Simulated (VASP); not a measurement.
Crystal: MgSe.

```xyz
2
Lattice="0.0000 2.9685 2.9685 2.9685 0.0000 2.9685 2.9685 2.9685 0.0000" Properties=species:S:1:pos:R:3 pbc="T T T"
Mg    0.0000    0.0000    0.0000
Se    1.4842    1.4842    1.4842
```

Base run:

* Program: VASP 6.6.1
* Functional: PBEsol
* Potentials or basis: VASP PAW PBE potentials, release 64 (Mg, Se)
* Cutoff: 600 eV
* k mesh: 7 × 7 × 7
* Occupations: fermi-dirac, width 0.05 eV
* Spin: no spin polarisation

Its results: band gap on the k mesh 2.52 eV; pressure 0.0 GPa.

Q: The run is repeated on the same cell with these changes: functional from PBEsol to r2SCAN; cutoff from 600 eV to 660 eV. What comes out?

A: Band gap on the k mesh 3.34 eV; pressure 0.0 GPa.

Caveats: the PAW data sets were made with another functional, which shifts forces and pressure a little.

Time and hardware: of two timed runs behind this (inputs of 2 atoms), the shorter took 17 s of wall time and the longer 71 s, on one MPI rank of Intel Xeon Platinum 8488C (Sapphire Rapids). The hosts were shared with other jobs.
